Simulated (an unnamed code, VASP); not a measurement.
One calculation of ScInTeSe, two programs

```
Sc In Te Se
1.0
     0.00000    3.02675    5.34795
     3.02289    0.00000    5.34795
     3.02289    3.02675    0.00000
Sc In Te Se
1 1 1 1
Direct
  0.50000 0.50000 0.50000
  0.75000 0.75000 0.75000
  0.25000 0.25000 0.25000
  0.00000 0.00000 0.00000
```

Alike in both runs: functional PBE; k mesh 3 × 3 × 3; occupations gaussian, width 0.15 eV; no spin polarisation.

The unnamed code relaxed the structure, and its values are those at the end. VASP's run is a single point on that final structure, the one shown.

|  | VASP | unnamed code |
| --- | --- | --- |
| version | VASP 6.6.1 | unnamed code |
| potentials or method | VASP PAW PBE potentials, release 64 (Sc_sv, In_d, Te, Se), cutoff 500 eV | scalar-relativistic, plane waves, PAW |
| valence electrons in the cell | 36 | 56 |

```tsv
	VASP	unnamed code	unnamed code less VASP
gap on the k mesh at the Fermi level (eV)	none	none	-
pressure (GPa)	-0.2	-0.2	-0.04
```

A gap of «none» marks a metal or a gap that the smearing closes. VASP's potentials hold 36 valence electrons a cell and the unnamed code's 56, so a difference there can come from the potentials and not from the codes.

The k mesh is coarse, so the values compare programs but aren't converged. Neither program's run includes spin-orbit coupling.

Run times:

|  | unnamed code | VASP |
| --- | --- | --- |
| wall time | 31 s | not given |
| run on | 1 thread | 1 core |
| processor | Intel Xeon at 2.7 GHz | Intel Xeon 8259CL |
| launch command | `dft run input.yaml --threads 1 --pin off --max-ram 2560MiB --backend cpu --events-out ev --progress --plain --runs-dir out` | `mpirun -np 1 vasp_std > vasp.out` |

Each run was timed once on a shared host, so it is rough. The unnamed code's time covers its whole relaxation, of 7 steps. The unnamed code was a development build.
